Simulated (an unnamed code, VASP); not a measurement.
**NaCl in VASP and in the unnamed code**

Contents of INCAR:

```
SYSTEM = NaCl
PREC = Accurate
ENCUT = 500
EDIFF = 1E-7
ISMEAR = 0
SIGMA = 0.02
LREAL = .FALSE.
LASPH = .TRUE.
NELM = 120
ALGO = Normal
ISIF = 3
LWAVE = .FALSE.
LCHARG = .FALSE.
GGA = PE
IBRION = 2
NSW = 65
EDIFFG = -0.01
GGA_COMPAT = .FALSE.
NELMIN = 4
```

The input KPOINTS:

```
regular mesh
0
G
  9 9 3
  0 0 0
```

The input POSCAR:

```
NaCl
1.0
    4.0267341621      0.0000000000      0.0000000000
   -2.0133670810      3.4872540787      0.0000000000
    0.0000000000      0.0000000000     13.1512689739
Na Cl
4 4
Direct
    0.0000000000      0.0000000000      0.0000000000
    0.3333333333      0.6666666667      0.2500000000
    0.0000000000      0.0000000000      0.5000000000
    0.6666666667      0.3333333333      0.7500000000
    0.6666666667      0.3333333333      0.1250000000
    0.6666666667      0.3333333333      0.3750000000
    0.3333333333      0.6666666667      0.6250000000
    0.3333333333      0.6666666667      0.8750000000
```

Input for the unnamed code:

```yaml
crystal:
  lattice:
    - [4.0267341621, 0.0, 0.0]
    - [-2.013367081, 3.4872540787, 0.0]
    - [0.0, 0.0, 13.1512689739]
  atoms:
    - { symbol: Na, position: [0.0, 0.0, 0.0] }
    - { symbol: Cl, position: [0.6666666667, 0.3333333333, 0.125] }
    - { symbol: Na, position: [0.3333333333, 0.6666666667, 0.25] }
    - { symbol: Cl, position: [0.6666666667, 0.3333333333, 0.375] }
    - { symbol: Na, position: [0.0, 0.0, 0.5] }
    - { symbol: Cl, position: [0.3333333333, 0.6666666667, 0.625] }
    - { symbol: Na, position: [0.6666666667, 0.3333333333, 0.75] }
    - { symbol: Cl, position: [0.3333333333, 0.6666666667, 0.875] }
basis:
  ecutwfc: 420
kpoints:
  mp_grid: { grid: [9, 9, 3] }
hamiltonian:
  xc: pbe
scf:
  occupations: { method: gaussian, width: 0.02 }
output:
  forces: true
  stress: true
  eigenvalues: true
  populations: true
relax:
  adjacent_minimum: "off"
  f_tol: 0.01
  max_steps: 45
  cell: { stress_tol: 0.05 }
```

Alike in both runs: task relaxation of cell and atoms; functional PBE; k mesh 9 × 9 × 3; occupations gaussian, width 0.02 eV; no spin polarisation.

```csv
,VASP,unnamed code
version,VASP 6.6.1,unnamed code
potentials or method,"VASP PAW PBE potentials, release 64 (Na_pv, Cl)","scalar-relativistic, plane waves, PAW"
plane-wave cutoff (eV),500,420
valence electrons in the cell,56,64
```

```csv
,VASP,unnamed code,unnamed code less VASP
"gap on the k mesh at the Fermi level, each at its own relaxed structure (eV)",4.74,4.73,-0.008
relaxed volume (Å³/atom),23.34,23.42,+0.080
```

VASP's potentials hold 56 valence electrons a cell and the unnamed code's 64, so a difference there can come from the potentials and not from the codes.

Time and hardware:

- unnamed code: 59 s of wall time on 1 thread of an Intel Xeon Platinum 8488C (Sapphire Rapids), started by `dft run input.yaml --threads 1 --pin off --max-ram 2560MiB --backend cpu --events-out ev --progress --plain --runs-dir out`.

Each run was timed once on a host shared with other jobs, which can slow it. The unnamed code's time covers its whole relaxation, of 6 steps. The unnamed code was a development build.
